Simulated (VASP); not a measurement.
MgS, 4 atoms in the cell. It takes space group Fm-3m (No. 225, cubic). The conventional cell has a = 5.230 Å, b = 5.230 Å, c = 5.230 Å, α = 90.00°, β = 90.00°, γ = 90.00°. Within 3.4 Å of Mg (site symmetry m-3m) lie 6 S at 2.61 Å. S (site symmetry m-3m) has 6 Mg at 2.61 Å within 3.4 Å. 

- Program: VASP 6.6.1
- Task: single point
- Functional: PBE
- Potentials or basis: VASP PAW PBE potentials, release 64 (Mg, S)
- Cutoff: 600 eV
- k mesh: 6 × 6 × 4
- Occupations: gaussian, width 0.1 eV
- Spin: no spin polarisation
- Dipole correction: no
- Further INCAR settings: ALGO = Normal; EDIFF = 1e-06; NBANDS = 16

Potentials or basis: VASP PAW PBE potentials, release 64 (Mg, S).

Launch:

```sh
$ cat potpaw_PBE.64/Mg/POTCAR potpaw_PBE.64/S/POTCAR > POTCAR
$ mpirun -np 1 vasp_std > vasp.out
```

Hardware: 1 thread of Intel Xeon 8481C (shared host).

Question: How long does it take, and how much memory?

Answer: Run time: 38 s on 1 thread of Intel Xeon 8481C (shared host), peak memory 0.2 GiB. Counts: scf iterations 12, k points 30.
